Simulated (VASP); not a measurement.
# Sc (P-1) in VASP: a series of runs

Runs on Sc. Level: LDA. Tasks: electric field gradients.

Everything below comes from runs of VASP 6.6.1. Logs are shortened: lines on timing, memory, paths and dates and some standing lists are left out, and cuts for length are marked.

## Step 1: The cell of the first run

The typed cell holds 2 atoms: a = 3.309 Å, b = 3.280 Å, c = 5.269 Å, α = 89.57°, β = 88.85°, γ = 119.13°.

## Step 2: Electric field gradients, LDA (equal xy, yz and zx shear strains of +2 %)

The input, INCAR:

```
PREC     = Accurate       # precision mode
ENCUT    = 520            # plane-wave cutoff, eV
EDIFF    = 1E-8           # SCF threshold, eV
ISMEAR   = -1             # smearing method
SIGMA    = 0.03           # smearing width, eV
LREAL    = False          # projectors in reciprocal space
LASPH    = True           # aspherical terms in the spheres
NELM     = 80             # most SCF steps
ALGO     = Normal         # electronic algorithm
ISIF     = 2              # what is computed and relaxed
LWAVE    = False          # write WAVECAR
LCHARG   = False          # write CHGCAR
GGA      = CA             # functional
LEFG     = True         
NBANDS   = 18             # bands
```

The input, KPOINTS:

```
Automatic mesh
0
Gamma
  13 13 7
```

The input, POSCAR:

```
Sc
1.0
    3.3087978973      0.0330879790      0.0330879790
   -1.6257439182      2.8489590455      0.0121110409
    0.0526800000      0.0526800000      5.2680000000
Sc
2
Direct
    0.3333333333      0.6666666667      0.2500000000
    0.6666666667      0.3333333333      0.7500000000
```

Potentials or basis: VASP PAW LDA potentials, release 64 (Sc_sv).

Command:

```console
cat potpaw_LDA.64/Sc_sv/POTCAR > POTCAR
mpirun -np 1 vasp_std > vasp.out
```

OUTCAR:

```text
PREC = Accurate
   ENCUT = 520
   EDIFF = 1E-8
   ISMEAR = -1
   LREAL = False
   LASPH = True
   NELM = 80
   ISIF = 2
   GGA = CA

 ion  position               nearest neighbor table
   1  0.333  0.667  0.250-   2 3.22   2 3.22   2 3.23   2 3.26   2 3.29   2 3.31
   2  0.667  0.333  0.750-   1 3.22   1 3.22   1 3.23   1 3.26   1 3.29   1 3.31

  LATTYP: Found a triclinic cell.
 ALAT       =     3.3377999789
 B/A-ratio  =     0.9827452114
 C/A-ratio  =     1.5784429285
 COS(alpha) =     0.0074204947
 COS(beta)  =     0.0272158149
 COS(gamma) =     0.5000757388

  Lattice vectors:

 A1 = (   1.6830539791,   2.8820470245,   0.0451990199)
 A2 = (  -1.6257439182,   2.8489590455,   0.0121110409)
 A3 = (   0.0526800000,   0.0526800000,   5.2680000000)

Analysis of symmetry for initial positions (statically):
=====================================================================
 Subroutine PRICEL returns:
 Original cell was already a primitive cell.

 Routine SETGRP: Setting up the symmetry group for a
 triclinic supercell.

 Subroutine GETGRP returns: Found  2 space group operations
 (whereof  2 operations were pure point group operations)
 out of a pool of  2 trial point group operations.

The static configuration has the point symmetry S_2 .

Analysis of symmetry for dynamics (positions and initial velocities):
=====================================================================
 Subroutine PRICEL returns:
 Original cell was already a primitive cell.

 Routine SETGRP: Setting up the symmetry group for a
 triclinic supercell.

 Subroutine GETGRP returns: Found  2 space group operations
 (whereof  2 operations were pure point group operations)
 out of a pool of  2 trial point group operations.

The dynamic configuration has the point symmetry S_2 .

 Subroutine INISYM returns: Found  2 space group operations
 (whereof  2 operations are pure point group operations),
 and found     1 'primitive' translations

----------------------------------------------------------------------------------------

                                     Primitive cell

  volume of cell :      49.9330

  direct lattice vectors                    reciprocal lattice vectors
     3.308797897  0.033087979  0.033087979     0.300556461  0.171531077 -0.004720875
    -1.625743918  2.848959046  0.012111041    -0.003455921  0.349047985 -0.003455921
     0.052680000  0.052680000  5.268000000    -0.001879831 -0.001879831  0.189862957

  length of vectors
     3.309128761  3.280206946  5.268526774     0.346091583  0.349082200  0.189881569

  position of ions in fractional coordinates (direct lattice)
     0.333333333  0.666666667  0.250000000
     0.666666667  0.333333333  0.750000000

  ion indices of the primitive-cell ions
   primitive index   ion index
                 1           1
                 2           2

----------------------------------------------------------------------------------------

 KPOINTS: Automatic mesh

Automatic generation of k-mesh.
 Grid dimensions read from file:
 generate k-points for:   13   13    7

 Generating k-lattice:

  Cartesian coordinates                     Fractional coordinates (reciprocal lattice)
     0.023119728  0.013194698 -0.000363144     0.076923077 -0.000000000  0.000000000
    -0.000265840  0.026849845 -0.000265840     0.000000000  0.076923077  0.000000000
    -0.000268547 -0.000268547  0.027123280     0.000000000 -0.000000000  0.142857143

  Length of vectors
     0.026622429  0.026852477  0.027125938

  Shift w.r.t. Gamma in fractional coordinates (k-lattice)
     0.000000000  0.000000000  0.000000000

 Subroutine IBZKPT returns following result:
 ===========================================

 Found    592 irreducible k-points:

 Following reciprocal coordinates:
            Coordinates               Weight
  0.000000  0.000000  0.000000      1.000000
  0.076923  0.000000 -0.000000      2.000000
  0.153846 -0.000000 -0.000000      2.000000
  0.230769  0.000000 -0.000000      2.000000
  0.307692 -0.000000 -0.000000      2.000000
  0.384615 -0.000000 -0.000000      2.000000
[... 16 lines left out ...]
  0.153846  0.153846 -0.000000      2.000000
  0.230769  0.153846 -0.000000      2.000000
 [... further k-points ...]
   k-points           NKPTS =    592   k-points in BZ     NKDIM =    592   number of bands    NBANDS=     18
   number of dos      NEDOS =    301   number of ions     NIONS =      2
   total plane-waves  NPLWV =  26880
   dimension x,y,z NGX =    28 NGY =   24 NGZ =   40
   dimension x,y,z NGXF=    56 NGYF=   48 NGZF=   80
   ions per type =               2
   NGX,Y,Z   is equivalent  to a cutoff of  14.07, 12.16, 12.62 a.u.
   NGXF,Y,Z  is equivalent  to a cutoff of  28.13, 24.33, 25.24 a.u.
 SYSTEM =  unknown system
   PREC   = accura    normal or accurate (medium, high low for compatibility)
   ISTART =      0    job   : 0-new  1-cont  2-samecut
   ICHARG =      2    charge: 1-file 2-atom 10-const
   ISPIN  =      1    spin polarized calculation?
   LNONCOLLINEAR =      F non collinear calculations
   LSORBIT =      F    spin-orbit coupling
   LASPH  =      T    aspherical Exc in radial PAW
   ENCUT  =  520.0 eV  38.22 Ry    6.18 a.u.   6.15  6.10  9.80*2*pi/ulx,y,z
   NELM   =     80;   NELMIN=  2; NELMDL= -5     # of ELM steps
   EDIFF  = 0.1E-07   stopping-criterion for ELM
   LREAL  =      F    real-space projection
   EDIFFG = 0.1E-06   stopping-criterion for IOM
   NSW    =      0    number of steps for IOM
   IBRION =     -1    ionic relax: 0-MD 1-quasi-New 2-CG
   NFREE  =      0    steps in history (QN), initial steepest desc. (CG)
   ISIF   =      2    stress and relaxation
   ISYM   =      2    0-nonsym 1-usesym 2-fastsym
   POTIM  = 0.5000    time-step for ionic-motion
   TEBEG  =    0.0;   TEEND  =   0.0 temperature during run
   PSTRESS=    0.0 pullay stress
   NELECT =      22.0000    total number of electrons
   NUPDOWN=      -1.0000    fix difference up-down
   EMIN   =  10.00;   EMAX   =-10.00  energy-range for DOS
   EFERMI =   0.00;   METHOD = LEGACY
   ISMEAR =    -1;   SIGMA  =   0.03  broadening in eV -4-tet -1-fermi 0-gaus
   EFERMI_NEDOS =   21; number of points for ismear=-14 and -15
   IALGO  =     38    algorithm
   IMIX   =      4    mixing-type and parameters
     AMIX     =   0.40;   BMIX     =  1.00
     AMIX_MAG =   1.60;   BMIX_MAG =  1.00
  volume/ion in A,a.u.               =      24.97       168.48
  Fermi-wavevector in a.u.,A,eV,Ry     =   1.245718  2.354067 21.113719  1.551815
  Thomas-Fermi vector in A             =   2.379928
   LORBIT       =      0    0 simple, 1 ext, 2 COOP (PROOUT), +10 PAW based schemes
   GGA     = CA    functional components
   LHFCALC =     F    Hartree Fock is set to
   AEXX    =    0.0000 exact exchange contribution
   IVDW    =     0    specifies the selected vdW correction
   LEPSILON=     F    determine dielectric tensor
   LRPA    =     F    only Hartree local field effects (RPA)
 non-spin polarized calculation
  energy-cutoff  :      520.00
  volume of cell :       49.93
 maximum number of plane-waves:      1360
 NGX is ok and might be reduce to    28

 number of electron      22.0000003 magnetization

 Free energy of the ion-electron system (eV)
  ---------------------------------------------------
  ext. energy  EPLUGINS =         0.00000000
  ---------------------------------------------------
  free energy    TOTEN  =       -13.35831384 eV

  energy without entropy =      -13.34446555  energy(sigma->0) =      -13.35138969

 E-fermi :   3.3920     XC(G=0): -10.0909

 val. band max:        3.3917639235   @ k =  -0.2308   0.3846  -0.0000
 cond. band min:       3.3934431258   @ k =  -0.2308  -0.1538   0.1429
 fundamental gap:      0.0016792024
 Fermi energy:         3.3920121127

 k-point     1 :       0.0000    0.0000    0.0000
  band No.  band energies     occupation
      1     -45.4653      2.00000
      2     -45.3992      2.00000
      3     -24.6207      2.00000
      4     -24.2893      2.00000
      5     -24.2831      2.00000
      6     -24.2314      2.00000
[... 10 lines left out ...]
     17       5.6731      0.00000
     18       5.7073      0.00000

 k-point     2 :       0.0769    0.0000   -0.0000
  band No.  band energies     occupation
      1     -45.4626      2.00000
      2     -45.3981      2.00000
      3     -24.6133      2.00000
      4     -24.3042      2.00000
      5     -24.2883      2.00000
      6     -24.2467      2.00000
[... 10 lines left out ...]
     17       5.5739      0.00000
     18       5.6340      0.00000
[... 442 lines left out ...]
 k-point    24 :       0.2308    0.1538   -0.0000
  band No.  band energies     occupation
      1     -45.4253      2.00000
      2     -45.3875      2.00000
      3     -24.5039      2.00000
      4     -24.4602      2.00000
      5     -24.4340      2.00000
      6     -24.3503      2.00000
[... 10 lines left out ...]
     17       6.5337      0.00000
     18       6.8615      0.00000

 [... further k-points ...]
[... 5 lines left out ...]
  --------------------------------------------------------------------------------------
  -------------------------------------------------------------------------------------
  Total       -1.4416809     -1.4400720     -1.9923069     -0.2085240     -0.1590543     -0.1592998
  in kB      -46.2585783    -46.2069551    -63.9262717     -6.6908182     -5.1035062     -5.1113818
  external PRESSURE =     -52.1306017 kB  Pullay stress =       0.0000000 kB

 VOLUME and BASIS-vectors are now :
 -----------------------------------------------------------------------------
  energy-cutoff  :      520.00
  volume of cell :       49.93
      direct lattice vectors                 reciprocal lattice vectors
     3.308797897  0.033087979  0.033087979     0.300556461  0.171531077 -0.004720875
    -1.625743918  2.848959046  0.012111041    -0.003455921  0.349047985 -0.003455921
     0.052680000  0.052680000  5.268000000    -0.001879831 -0.001879831  0.189862957

 POSITION                                       TOTAL-FORCE (eV/Angst)
 -----------------------------------------------------------------------------------
      0.03227      1.92351      1.33610        -0.018929     -0.000053      0.003682
      1.70346      1.01122      3.97710         0.018929      0.000053     -0.003682
 -----------------------------------------------------------------------------------
    total drift:                                0.000000     -0.000000     -0.000000

  FREE ENERGIE OF THE ION-ELECTRON SYSTEM (eV)
  ---------------------------------------------------
  free  energy   TOTEN  =       -13.3583138357 eV

  energy  without entropy=      -13.3444655497  energy(sigma->0) =      -13.35138969

 Electric field gradients (V/A^2)
---------------------------------------------------------------------
 ion       V_xx      V_yy      V_zz      V_xy      V_xz      V_yz
---------------------------------------------------------------------
   1      -4.972    -4.764     9.736    -2.050    -2.128    -2.128
   2      -4.972    -4.764     9.736    -2.050    -2.128    -2.128
---------------------------------------------------------------------

 Electric field gradients after diagonalization (V/A^2)
 (convention: |V_zz| > |V_xx| > |V_yy|)
----------------------------------------------------------------------
 ion       V_xx      V_yy      V_zz     asymmetry (V_yy - V_xx)/ V_zz
----------------------------------------------------------------------
   1      -7.448    -2.815    10.263       0.451
   2      -7.448    -2.815    10.263       0.451
----------------------------------------------------------------------

           NMR quadrupolar parameters

 Cq : quadrupolar parameter    Cq=e*Q*V_zz/h
 eta: asymmetry parameters     (V_yy - V_xx)/ V_zz
 Q  : nuclear electric quadrupole moment in mb (millibarn)
----------------------------------------------------------------------
 ion       Cq(MHz)       eta       Q (mb)
----------------------------------------------------------------------
   1       0.025       0.451       1.000
   2       0.025       0.451       1.000
----------------------------------------------------------------------
```

Wall time 6.6 min (1 thread of Intel Xeon Platinum 8375C at 2.90GHz (Ice Lake), shared host); peak memory 0.5 GiB.

Results:

```
Free energy                             : -13.3583 eV
Pressure                                : -5.2 GPa
Largest force                           : 0.019 eV/Å
Band gap on the k mesh                  : zero (bands 11 and 12 overlap by 1.19 eV)
Largest electric field gradient by atom : Sc +10.3 V/Å²
```

Forces on the atoms (eV/Å):
```
Sc  -0.019  0.000  0.004
Sc   0.019  0.000 -0.004
```

Stress tensor (GPa, compression positive):
```
-4.63 -0.67 -0.51
-0.67 -4.62 -0.51
-0.51 -0.51 -6.39
```

Electric field gradients, principal values (V/Å²):
```
atom   least  middle  greatest (by size)
1 Sc  -2.815  -7.448              10.263
2 Sc  -2.815  -7.448              10.263
```

Caveat: the cell differs from its parent crystal (equal xy, yz and zx shear strains of +2 %); the cell stands under tension; without QUAD_EFG the Cq values of the log hold for a quadrupole moment of 1 mb, not for the nuclei.

## Step 3: Electric field gradients, LDA (equal xy, yz and zx shear strains of -1 %)

The input, INCAR:

```
SYSTEM = Sc
PREC     = Accurate       ! precision mode
ENCUT    = 520            ! plane-wave cutoff, eV
EDIFF    = 1E-8           ! SCF threshold, eV
ISMEAR   = -1             ! smearing method
SIGMA    = 0.03           ! smearing width, eV
LREAL    = .False.        ! projectors in reciprocal space
LASPH    = .True.         ! aspherical terms in the spheres
NELM     = 100            ! most SCF steps
ALGO     = Normal         ! electronic algorithm
ISIF     = 2              ! what is computed and relaxed
LWAVE    = .False.        ! write WAVECAR
LCHARG   = .False.        ! write CHGCAR
LEFG     = .True.       
NBANDS   = 18             ! bands
```

The input, KPOINTS:

```
Automatic mesh
0
Gamma
  13 13 7
  0 0 0
```

The input, POSCAR:

```
Sc
1.0
    3.3087978973     -0.0165439895     -0.0165439895
   -1.6687264638      2.8737750297     -0.0060555204
   -0.0263400000     -0.0263400000      5.2680000000
Sc
2
Direct
    0.3333333333      0.6666666667      0.2500000000
    0.6666666667      0.3333333333      0.7500000000
```

Potentials or basis: VASP PAW LDA potentials, release 64 (Sc_sv).

Command:

```console
cat potpaw_LDA.64/Sc_sv/POTCAR > POTCAR
mpirun -np 1 vasp_std > vasp.out
```

OUTCAR:

```text
SYSTEM = Sc
   PREC = Accurate
   ENCUT = 520
   EDIFF = 1E-8
   ISMEAR = -1
   LREAL = .False.
   LASPH = .True.
   NELM = 100
   ISIF = 2

 ion  position               nearest neighbor table
   1  0.333  0.667  0.250-   2 3.23   2 3.24   2 3.25   2 3.26   2 3.27   2 3.27
   2  0.667  0.333  0.750-   1 3.23   1 3.24   1 3.25   1 3.26   1 3.27   1 3.27

  LATTYP: Found a triclinic cell.
 ALAT       =     3.2945582802
 B/A-ratio  =     1.0043472705
 C/A-ratio  =     1.5990403721
 COS(alpha) =     0.0099745013
 COS(beta)  =     0.0136846555
 COS(gamma) =     0.4934979113

[... 721 lines left out ...]
  free  energy   TOTEN  =       -13.3618604360 eV

  energy  without entropy=      -13.3478104371  energy(sigma->0) =      -13.35483544

 Electric field gradients (V/A^2)
---------------------------------------------------------------------
 ion       V_xx      V_yy      V_zz      V_xy      V_xz      V_yz
---------------------------------------------------------------------
   1      -4.830    -4.778     9.608     0.953     1.036     1.035
   2      -4.830    -4.778     9.608     0.953     1.036     1.035
---------------------------------------------------------------------

 Electric field gradients after diagonalization (V/A^2)
 (convention: |V_zz| > |V_xx| > |V_yy|)
----------------------------------------------------------------------
 ion       V_xx      V_yy      V_zz     asymmetry (V_yy - V_xx)/ V_zz
----------------------------------------------------------------------
   1      -5.758    -4.008     9.766       0.179
   2      -5.758    -4.008     9.766       0.179
----------------------------------------------------------------------

           NMR quadrupolar parameters

 Cq : quadrupolar parameter    Cq=e*Q*V_zz/h
 eta: asymmetry parameters     (V_yy - V_xx)/ V_zz
 Q  : nuclear electric quadrupole moment in mb (millibarn)
----------------------------------------------------------------------
 ion       Cq(MHz)       eta       Q (mb)
----------------------------------------------------------------------
   1       0.024       0.179       1.000
   2       0.024       0.179       1.000
----------------------------------------------------------------------
```

Run time: 6.4 min. Hardware: 1 thread of Intel Xeon 8481C, shared host; peak memory 0.51 GiB.

What came out:

```yaml
Free_energy: -13.3619 eV
Pressure: -5.2 GPa
Largest_force: 0.013 eV/Å
Band_gap_on_the_k_mesh: zero (bands 11 and 12 overlap by 1.19 eV)
Largest_electric_field_gradient_by_atom: Sc +9.8 V/Å²
```

Forces on the atoms (eV/Å):
```
Sc   0.013  0.000  0.001
Sc  -0.013  0.000 -0.001
```

Levels at points of the mesh, in eV from the Fermi level:
| k point | band 7 | band 8 | band 9 | band 10 | band 11 | band 12 | band 13 | band 14 | band 15 | band 16 |
| --- | --- | --- | --- | --- | --- | --- | --- | --- | --- | --- |
| (0.00, 0.00, 0.00) | -27.62 | -27.60 | -5.06 | -1.68 | 0.52 | 1.47 | 1.58 | 1.64 | 1.89 | 1.98 |

Electric field gradients, principal values (V/Å²):
```
atom   least  middle  greatest (by size)
1 Sc  -4.008  -5.758               9.766
2 Sc  -4.008  -5.758               9.766
```

Caveat: the cell differs from its parent crystal (equal xy, yz and zx shear strains of -1 %); the cell stands under tension; without QUAD_EFG the Cq values of the log hold for a quadrupole moment of 1 mb, not for the nuclei.
